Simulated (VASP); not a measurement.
# Ti3SiN (Pm-3m) in VASP: a series of runs

Ti3SiN is run at these levels: PBE; tasks: single point, relaxation of cell and atoms.

All numbers are computed with VASP 6.6.1; they aren't measurements. Logs are shortened: lines on timing, memory, paths and dates and some standing lists are left out, and cuts for length are marked.

### 1 The cell of the first run

Symmetry: Pm-3m, No. 221, cubic system. Conventional cell: a = 3.950 Å, b = 3.950 Å, c = 3.950 Å, α = 90.00°, β = 90.00°, γ = 90.00°. Within 2.6 Å of Ti (site symmetry 4/mmm) lie 2 N at 1.98 Å. Si (site symmetry m-3m) has 12 Ti at 2.79 Å and 8 N at 3.42 Å within 3.7 Å. N (site symmetry m-3m) has 6 Ti at 1.98 Å within 2.6 Å.

The cell was generated, and may not be a known phase.

### 2 Single point, PBE, collinear spin

Contents of INCAR:

```
SYSTEM = Ti3SiN
PREC     = Accurate       ! precision mode
ENCUT    = 520            ! plane-wave cutoff, eV
EDIFF    = 1E-6           ! SCF threshold, eV
ISMEAR   = 0              ! smearing method
SIGMA    = 0.1            ! smearing width, eV
LREAL    = .FALSE.        ! projectors in reciprocal space
LASPH    = .TRUE.         ! aspherical terms in the spheres
NELM     = 150            ! most SCF steps
ALGO     = Normal         ! electronic algorithm
ISIF     = 2              ! what is computed and relaxed
LWAVE    = .FALSE.        ! write WAVECAR
LCHARG   = .FALSE.        ! write CHGCAR
ISPIN    = 2              ! spin polarisation
MAGMOM   = 1 -1 1 0 0     ! initial moments
LORBIT   = 11             ! projections on sites
LMAXMIX  = 4              ! l up to which the mixer works
GGA      = PE             ! functional
NBANDS   = 34             ! bands
```

Contents of KPOINTS:

```
Automatic mesh
0
G
  4 4 4
  0 0 0
```

Contents of POSCAR:

```
Ti3SiN
1.0
    3.9504898300      0.0000000000      0.0000000000
    0.0000000000      3.9504898300      0.0000000000
    0.0000000000      0.0000000000      3.9504898300
Ti Si N
3 1 1
Direct
    0.5000000000      0.0000000000      0.0000000000
    0.0000000000      0.5000000000      0.0000000000
    0.0000000000      0.0000000000      0.5000000000
    0.5000000000      0.5000000000      0.5000000000
    0.0000000000      0.0000000000      0.0000000000
```

Potentials or basis: VASP PAW PBE potentials, release 64 (Ti_sv, Si, N).

The run is started by

```
$ cat potpaw_PBE.64/Ti_sv/POTCAR potpaw_PBE.64/Si/POTCAR potpaw_PBE.64/N/POTCAR > POTCAR
$ mpirun -np 1 vasp_std > vasp.out
```

OUTCAR:

```text
SYSTEM = Ti3SiN
   PREC = Accurate
   ENCUT = 520
   EDIFF = 1E-6
   ISMEAR = 0
   LREAL = .FALSE.
   LASPH = .TRUE.
   NELM = 150
   ISIF = 2
   ISPIN = 2
   LORBIT = 11
   GGA = PE

 ion  position               nearest neighbor table
   1  0.500  0.000  0.000-   5 1.98   5 1.98   4 2.79   2 2.79   3 2.79   4 2.79   2 2.79   4 2.79
                             4 2.79   2 2.79   3 2.79   3 2.79   3 2.79   2 2.79
   2  0.000  0.500  0.000-   5 1.98   5 1.98   4 2.79   1 2.79   3 2.79   4 2.79   1 2.79   3 2.79
                             3 2.79   3 2.79   1 2.79   4 2.79   4 2.79   1 2.79
   3  0.000  0.000  0.500-   5 1.98   5 1.98   4 2.79   1 2.79   1 2.79   2 2.79   2 2.79   2 2.79
                             4 2.79   2 2.79   1 2.79   4 2.79   1 2.79   4 2.79
   4  0.500  0.500  0.500-   1 2.79   2 2.79   3 2.79   1 2.79   2 2.79   1 2.79   3 2.79   1 2.79
                             2 2.79   3 2.79   2 2.79   3 2.79
   5  0.000  0.000  0.000-   1 1.98   2 1.98   3 1.98   3 1.98   2 1.98   1 1.98

  LATTYP: Found a simple cubic cell.
 ALAT       =     3.9504898300

  Lattice vectors:

 A1 = (   3.9504898300,   0.0000000000,   0.0000000000)
 A2 = (   0.0000000000,   3.9504898300,   0.0000000000)
 A3 = (   0.0000000000,   0.0000000000,   3.9504898300)

Analysis of symmetry for initial positions (statically):
=====================================================================
 Subroutine PRICEL returns:
 Original cell was already a primitive cell.

 Routine SETGRP: Setting up the symmetry group for a
 simple cubic supercell.

 Subroutine GETGRP returns: Found 48 space group operations
 (whereof 48 operations were pure point group operations)
 out of a pool of 48 trial point group operations.

The static configuration has the point symmetry O_h .

Analysis of symmetry for dynamics (positions and initial velocities):
=====================================================================
 Subroutine PRICEL returns:
 Original cell was already a primitive cell.

 Routine SETGRP: Setting up the symmetry group for a
 simple cubic supercell.

 Subroutine GETGRP returns: Found 48 space group operations
 (whereof 48 operations were pure point group operations)
 out of a pool of 48 trial point group operations.

The dynamic configuration has the point symmetry O_h .

Analysis of structural, dynamic, and magnetic symmetry:
=====================================================================
 Subroutine PRICEL returns:
 Original cell was already a primitive cell.

[... 136 lines left out ...]
   LRPA    =     F    only Hartree local field effects (RPA)
 spin polarized calculation
 Gauss-broadening in eV      SIGMA  =   0.10
  energy-cutoff  :      520.00
  volume of cell :       61.65
 maximum number of plane-waves:      1674
 NGX is ok and might be reduce to    30

 number of electron      44.9999983 magnetization       0.6162388

 Free energy of the ion-electron system (eV)
  ---------------------------------------------------
  ext. energy  EPLUGINS =         0.00000000
  ---------------------------------------------------
  free energy    TOTEN  =       -41.57131641 eV

  energy without entropy =      -41.53193966  energy(sigma->0) =      -41.55162804

 E-fermi :  10.9282     XC(G=0): -12.3247

 val. band max:       10.9158394644   @ k =   0.5000   0.2500   0.5000
 cond. band min:      10.9346448347   @ k =   0.0000   0.0000   0.0000
 fundamental gap:      0.0188053703
 Fermi energy:        10.9281899300

 spin component 1

 k-point     1 :       0.0000    0.0000    0.0000
  band No.  band energies     occupation
      1     -46.1187      1.00000
      2     -45.8994      1.00000
      3     -45.8994      1.00000
      4     -22.7358      1.00000
      5     -22.7358      1.00000
      6     -22.7358      1.00000
[... 655 lines left out ...]
     33      16.1430      0.00000
     34      16.1430      0.00000
 Fermi energy:        10.9281899300

 spin component 2

 k-point     1 :       0.0000    0.0000    0.0000
  band No.  band energies     occupation
      1     -45.9773      1.00000
      2     -45.7583      1.00000
      3     -45.7583      1.00000
      4     -22.5901      1.00000
      5     -22.5901      1.00000
      6     -22.5901      1.00000
[... 655 lines left out ...]
     33      16.2799      0.00000
     34      16.2799      0.00000

------------------------ aborting loop because EDIFF is reached ----------------------------------------

  FORCE on cell =-STRESS in cart. coord.  units (eV):
  Direction    XX          YY          ZZ          XY          YZ          ZX
  --------------------------------------------------------------------------------------
  -------------------------------------------------------------------------------------
  Total        7.9841818      7.9839284      7.9841818     -0.0000000      0.0000000      0.0000000
  in kB      207.4856931    207.4791089    207.4856931     -0.0000000      0.0000000      0.0000000
  external PRESSURE =     207.4834984 kB  Pullay stress =       0.0000000 kB

 VOLUME and BASIS-vectors are now :
 -----------------------------------------------------------------------------
  energy-cutoff  :      520.00
  volume of cell :       61.65
      direct lattice vectors                 reciprocal lattice vectors
     3.950489830  0.000000000  0.000000000     0.253133167  0.000000000  0.000000000
     0.000000000  3.950489830  0.000000000     0.000000000  0.253133167  0.000000000
     0.000000000  0.000000000  3.950489830     0.000000000  0.000000000  0.253133167

 POSITION                                       TOTAL-FORCE (eV/Angst)
 -----------------------------------------------------------------------------------
      1.97524      0.00000      0.00000         0.000000      0.000000      0.000000
      0.00000      1.97524      0.00000         0.000000      0.000000      0.000000
      0.00000      0.00000      1.97524         0.000000      0.000000      0.000000
      1.97524      1.97524      1.97524         0.000000      0.000000      0.000000
      0.00000      0.00000      0.00000         0.000000      0.000000      0.000000
 -----------------------------------------------------------------------------------
    total drift:                                0.000000     -0.000000      0.000000

  FREE ENERGIE OF THE ION-ELECTRON SYSTEM (eV)
  ---------------------------------------------------
  free  energy   TOTEN  =       -41.5713164136 eV

  energy  without entropy=      -41.5319396625  energy(sigma->0) =      -41.55162804

 total charge

# of ion       s       p       d       tot
------------------------------------------
    1        2.201   6.217   2.111  10.530
    2        2.201   6.217   2.111  10.530
    3        2.201   6.217   2.111  10.530
    4        0.731   0.908   0.000   1.640
    5        1.277   2.603   0.000   3.880
--------------------------------------------------
tot          8.611  22.163   6.334  37.108

 magnetization (x)

# of ion       s       p       d       tot
------------------------------------------
    1        0.003   0.006   0.147   0.156
    2        0.003   0.006   0.147   0.156
    3        0.003   0.006   0.147   0.156
    4       -0.002  -0.000   0.000  -0.002
    5       -0.001   0.004   0.000   0.003
--------------------------------------------------
tot          0.004   0.023   0.441   0.468
```

OSZICAR:

```text
N       E                     dE             d eps       ncg     rms          rms(c)
DAV:   1     0.572851360848E+03    0.57285E+03   -0.21880E+04  2448   0.162E+03
DAV:   2     0.277978395452E+02   -0.54505E+03   -0.52365E+03  2450   0.492E+02
DAV:   3    -0.419994705608E+02   -0.69797E+02   -0.67773E+02  3640   0.157E+02
[... 17 lines left out ...]
DAV:  21    -0.415712649922E+02    0.48856E-04   -0.18843E-04  2688   0.791E-02    0.228E-02
DAV:  22    -0.415712647025E+02    0.28964E-06   -0.75639E-04  2668   0.148E-01    0.289E-02
DAV:  23    -0.415713145259E+02   -0.49823E-04   -0.11194E-04  2626   0.697E-02    0.534E-03
DAV:  24    -0.415713167948E+02   -0.22689E-05   -0.12482E-05  2556   0.178E-02    0.335E-03
DAV:  25    -0.415713164136E+02    0.38122E-06   -0.20340E-06  1982   0.935E-03
   1 F= -.41571316E+02 E0= -.41551628E+02  d E =-.393768E-01  mag=     0.6158
```

It took 86 s on 1 thread of Intel Xeon Platinum 8488C (Sapphire Rapids), shared host; peak memory 0.21 GiB.

Results:

```
Free energy                                           : -41.5713 eV
Pressure                                              : 20.7 GPa
Net moment                                            : 0.62 μB per cell
Site moments                                          : Ti +0.16; Si -0.00; N +0.00 μB
Valence electrons inside the program's atomic spheres : Ti 10.53; Si 1.64; N 3.88
```

Caveat: the k points lie up to 0.40 Å⁻¹ apart; a moment this small can come from the mesh or the smearing.

### 3 Single point, PBE, collinear spin

This run uses another cell than the first one, of 13.59 Å³/atom.

Contents of INCAR:

```
ALGO = Normal
EDIFF = 1E-7
ENCUT = 520
GGA = PE
ISIF = 2
ISMEAR = 0
ISPIN = 2
LASPH = True
LCHARG = True
LELF = True
LMAXMIX = 4
LORBIT = 11
LREAL = False
LVHAR = True
LWAVE = False
MAGMOM = 1 -1 1 0 0
NBANDS = 34
NELM = 150
PREC = Accurate
SIGMA = 0.1
```

Contents of KPOINTS:

```
k-points
0
Gamma
  4 4 4
```

POSCAR: that of step 2 with these lines changed.

```diff
@@ -2,5 +2,5 @@
 1.0
-    3.9504898300      0.0000000000      0.0000000000
-    0.0000000000      3.9504898300      0.0000000000
-    0.0000000000      0.0000000000      3.9504898300
+    4.0802425415      0.0000000000      0.0000000000
+    0.0000000000      4.0802436033      0.0000000000
+    0.0000000000      0.0000000000      4.0802425415
 Ti Si N
```

Potentials or basis: VASP PAW PBE potentials, release 64 (Ti_sv, Si, N).

The run is started by

```
$ cat potpaw_PBE.64/Ti_sv/POTCAR potpaw_PBE.64/Si/POTCAR potpaw_PBE.64/N/POTCAR > POTCAR
$ mpirun -np 1 vasp_std > vasp.out
```

OUTCAR:

```text
EDIFF = 1E-7
   ENCUT = 520
   GGA = PE
   ISIF = 2
   ISMEAR = 0
   ISPIN = 2
   LASPH = True
   LORBIT = 11
   LREAL = False
   NELM = 150
   PREC = Accurate

 ion  position               nearest neighbor table
   1  0.500  0.000  0.000-   5 2.04   5 2.04   3 2.89   3 2.89   3 2.89   3 2.89   2 2.89   4 2.89
                             4 2.89   2 2.89   2 2.89   4 2.89   4 2.89   2 2.89
   2  0.000  0.500  0.000-   5 2.04   5 2.04   4 2.89   4 2.89   4 2.89   4 2.89   1 2.89   3 2.89
                             3 2.89   3 2.89   1 2.89   3 2.89   1 2.89   1 2.89
   3  0.000  0.000  0.500-   5 2.04   5 2.04   1 2.89   1 2.89   1 2.89   1 2.89   2 2.89   2 2.89
                             4 2.89   2 2.89   4 2.89   4 2.89   2 2.89   4 2.89
[... 1564 lines left out ...]
 -----------------------------------------------------------------------------------
      2.04012      0.00000      0.00000         0.000000      0.000000      0.000000
      0.00000      2.04012      0.00000         0.000000      0.000000      0.000000
      0.00000      0.00000      2.04012         0.000000      0.000000      0.000000
      2.04012      2.04012      2.04012         0.000000      0.000000      0.000000
      0.00000      0.00000      0.00000         0.000000      0.000000      0.000000
 -----------------------------------------------------------------------------------
    total drift:                                0.000000     -0.000000      0.000000

  FREE ENERGIE OF THE ION-ELECTRON SYSTEM (eV)
  ---------------------------------------------------
  free  energy   TOTEN  =       -41.9523586387 eV

  energy  without entropy=      -41.9151056544  energy(sigma->0) =      -41.93373215

 total charge

# of ion       s       p       d       tot
------------------------------------------
    1        2.181   6.173   2.015  10.368
    2        2.181   6.173   2.015  10.368
    3        2.181   6.173   2.015  10.368
    4        0.729   0.861   0.000   1.590
    5        1.261   2.542   0.000   3.804
--------------------------------------------------
tot          8.533  21.921   6.045  36.499

 magnetization (x)

# of ion       s       p       d       tot
------------------------------------------
    1        0.003   0.007   0.191   0.201
    2        0.003   0.007   0.191   0.201
    3        0.003   0.007   0.191   0.201
    4       -0.003  -0.005   0.000  -0.008
    5       -0.001   0.001   0.000  -0.001
--------------------------------------------------
tot          0.005   0.017   0.574   0.595
```

It took 86 s on 1 thread of Intel Xeon Platinum 8488C (Sapphire Rapids), shared host; peak memory 0.22 GiB.

Results:

* Free energy: -41.9524 eV
* Pressure: 0.2 GPa
* Net moment: 0.78 μB per cell
* Site moments: Ti +0.20; Si -0.01; N -0.00 μB
* Valence electrons inside the program's atomic spheres: Ti 10.37; Si 1.59; N 3.80

Caveat: the k points lie up to 0.38 Å⁻¹ apart; a moment this small can come from the mesh or the smearing.

### 4 Relaxation of cell and atoms, PBE, collinear spin

Contents of INCAR:

```
SYSTEM = Ti3SiN
ALGO = Normal ; EDIFF = 1E-6
EDIFFG = -0.04 ; ENCUT = 600
GGA = PE ; IBRION = 2
ISIF = 3 ; ISMEAR = 0
ISPIN = 2 ; LASPH = .True.
LCHARG = .False. ; LMAXMIX = 4
LORBIT = 11 ; LREAL = .False.
LWAVE = .False. ; MAGMOM = 1 -1 1 0 0
NELM = 150 ; NSW = 90
PREC = Accurate ; SIGMA = 0.1
```

Contents of KPOINTS:

```
k-points
0
Gamma
  4 4 4
  0 0 0
```

POSCAR: that of step 3 with these lines changed.

```diff
@@ -2,5 +2,5 @@
 1.0
-    4.0802425415      0.0000000000      0.0000000000
-    0.0000000000      4.0802436033      0.0000000000
-    0.0000000000      0.0000000000      4.0802425415
+    3.9504898300      0.0000000000      0.0000000000
+    0.0000000000      3.9504898300      0.0000000000
+    0.0000000000      0.0000000000      3.9504898300
 Ti Si N
```

The run is started by

```
$ cat potpaw_PBE.64/Ti_sv/POTCAR potpaw_PBE.64/Si/POTCAR potpaw_PBE.64/N/POTCAR > POTCAR
$ mpirun -np 1 vasp_std > vasp.out
```

Wall time 2.9 min (1 thread of Intel Xeon Platinum 8488C (Sapphire Rapids), shared host); peak memory 0.24 GiB.

It converged, with:

| Quantity | Value |
| --- | --- |
| Free energy | -41.9494 eV |
| Relaxed volume | 13.63 Å³/atom |
| Relaxed cell | a = 4.085 Å, b = 4.085 Å, c = 4.085 Å, α = 90.00°, β = 90.00°, γ = 90.00° |
| Space group after relaxing (to 0.1 Å) | Pm-3m (No. 221) |
| Energy gained by relaxing | 75.3 meV/atom |
| Ionic steps | 3 |
| Pressure after relaxing | -0.3 GPa |
| Net moment | 0.80 μB per cell |
| Site moments | Ti +0.20; Si -0.01; N -0.00 μB |
| Valence electrons inside the program's atomic spheres | Ti 10.36; Si 1.59; N 3.80 |

Step by step:
| step | energy change (eV) | largest force (eV/Å) | pressure (GPa) | volume (Å³) |
| --- | --- | --- | --- | --- |
| 1 | 0.0000 | 0.0000 | 20.70 | 61.65 |
| 2 | 0.1308 | 0.0000 | -16.07 | 76.99 |
| 3 | -0.3766 | 0.0000 | -0.35 | 68.16 |

Final structure:
```xyz
5
Lattice="4.0849 0.0000 0.0000 0.0000 4.0849 0.0000 0.0000 0.0000 4.0849" Properties=species:S:1:pos:R:3 pbc="T T T"
Ti    2.0425    0.0000    0.0000
Ti    0.0000    2.0425    0.0000
Ti    0.0000    0.0000    2.0425
Si    2.0425    2.0425    2.0425
N     0.0000    0.0000    0.0000
```

Levels at points of the mesh, in eV from the Fermi level:
Spin up:
| k point | band 20 | band 21 | band 22 | band 23 | band 24 | band 25 | band 26 | band 27 |
| --- | --- | --- | --- | --- | --- | --- | --- | --- |
| (0.00, 0.00, 0.00) | -2.06 | -2.06 | -2.06 | -0.09 | -0.09 | -0.09 | 1.06 | 1.06 |
| (0.50, 0.00, 0.00) | -2.64 | -1.54 | -1.04 | 0.24 | 0.28 | 1.06 | 1.06 | 1.53 |
| (0.00, 0.50, 0.00) | -2.64 | -1.54 | -1.04 | 0.24 | 0.28 | 1.06 | 1.06 | 1.53 |
| (0.50, 0.50, 0.00) | -2.84 | -0.28 | -0.28 | 0.00 | 0.00 | 0.51 | 1.05 | 1.34 |
| (0.50, 0.00, 0.50) | -2.84 | -0.28 | -0.28 | 0.00 | 0.00 | 0.51 | 1.05 | 1.34 |
| (0.50, 0.50, 0.50) | -2.90 | -0.60 | -0.60 | -0.60 | 0.08 | 0.08 | 0.08 | 1.60 |
Spin down:
| k point | band 19 | band 20 | band 21 | band 22 | band 23 | band 24 | band 25 | band 26 |
| --- | --- | --- | --- | --- | --- | --- | --- | --- |
| (0.00, 0.00, 0.00) | -2.21 | -1.84 | -1.84 | -1.84 | -0.06 | -0.06 | -0.06 | 1.24 |
| (0.50, 0.00, 0.00) | -2.52 | -2.52 | -1.30 | -0.90 | 0.41 | 0.44 | 1.26 | 1.26 |
| (0.00, 0.50, 0.00) | -2.52 | -2.52 | -1.30 | -0.90 | 0.41 | 0.44 | 1.26 | 1.26 |
| (0.50, 0.50, 0.00) | -3.64 | -2.74 | -0.06 | -0.06 | 0.19 | 0.19 | 0.67 | 1.24 |
| (0.50, 0.00, 0.50) | -3.64 | -2.74 | -0.06 | -0.06 | 0.19 | 0.19 | 0.67 | 1.24 |
| (0.50, 0.50, 0.50) | -2.83 | -2.83 | -0.43 | -0.43 | -0.43 | 0.29 | 0.29 | 0.29 |

Caveat: the k points lie up to 0.38 Å⁻¹ apart in the final cell; a moment this small can come from the mesh or the smearing.

### 5 The runs side by side

```tsv
task	cell	cutoff (eV)	gap on the mesh (eV)	pressure (GPa)	moment (μB)
single point	a = 3.950 Å, 5 atoms	520	none	20.7	0.62
single point	a = 4.080 Å, 5 atoms	520	none	0.2	0.78
relaxation of cell and atoms	relaxed from a = 3.950 Å, 5 atoms	600	none	-0.3	0.80
```

Alike in all rows: level PBE; potentials or basis VASP PAW PBE potentials, release 64 (Ti_sv, Si, N); spin collinear; k mesh 4 × 4 × 4; smearing gaussian 0.1 eV.

Caveats: all runs use coarse meshes; a moment this small can come from the mesh or the smearing.

Absolute energies hang on the potentials; compare differences alone.
